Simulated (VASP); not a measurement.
Write the native input for VASP 6.6.1 that does the following.

```yaml
Task: relaxation of cell and atoms
Functional: LDA
Potentials_or_basis: VASP PAW LDA potentials, release 64 (Li_sv, Pb_d)
Cutoff: 600 eV
k_mesh: 9 × 9 × 9
Occupations: fermi-dirac, width 0.1 eV
Spin: no spin polarisation
Dipole_correction: no
Further_INCAR_settings: ALGO = Normal; EDIFF = 1e-06; IBRION = 2; EDIFFG = -0.01; NSW = 80; ISIF = 3
```

The structure of LiPb lies in POSCAR:

```
LiPb
1.0
    2.4935000000      1.4396229000      2.0626666700
   -2.4935000000      1.4396229000      2.0626666700
    0.0000000000     -2.8792457900      2.0626666700
Li Pb
1 1
Direct
    0.5000000000      0.5000000000      0.5000000000
    0.0000000000      0.0000000000      0.0000000000
```

The input as run:

INCAR

```
PREC = Accurate
ENCUT = 600
EDIFF = 1E-6
ISMEAR = -1
SIGMA = 0.1
LREAL = F
LASPH = T
NELM = 100
ALGO = Normal
ISIF = 3
LWAVE = F
LCHARG = F
GGA = CA
IBRION = 2
NSW = 80
EDIFFG = -0.01
```

KPOINTS

```
regular mesh
0
Gamma
  9 9 9
```

Potentials or basis: VASP PAW LDA potentials, release 64 (Li_sv, Pb_d).

Run with:

```console
$ cat potpaw_LDA.64/Li_sv/POTCAR potpaw_LDA.64/Pb_d/POTCAR > POTCAR
$ mpirun -np 1 vasp_std > vasp.out
```

Results of the run:

| Property | Result |
| --- | --- |
| Relaxed volume | 20.70 Å³/atom |
| Relaxed cell | a = 3.459 Å, b = 3.459 Å, c = 3.459 Å, α = 90.03°, β = 90.03°, γ = 90.03° |
| Space group after relaxing (to 0.1 Å) | Pm-3m (No. 221) |
| Energy gained by relaxing | 12.4 meV/atom |
| Ionic steps | 11 |
| Pressure after relaxing | 0.0 GPa |
| Band gap on the k mesh | zero (an odd number of electrons rules out a gap without spin polarisation) |

Caveat: the cutoff is under 1.25 times the usual one of these potentials, so pressure, stress and relaxed cells hold a basis-set (Pulay) error; spin-orbit coupling is left out, which moves the levels of the heavy elements.

It took 2.5 min on 1 thread of Intel(R) Xeon(R) Platinum 8259CL CPU @ 2.50GHz (Skylake/Cascade Lake), on a shared host, peak memory 0.19 GiB.
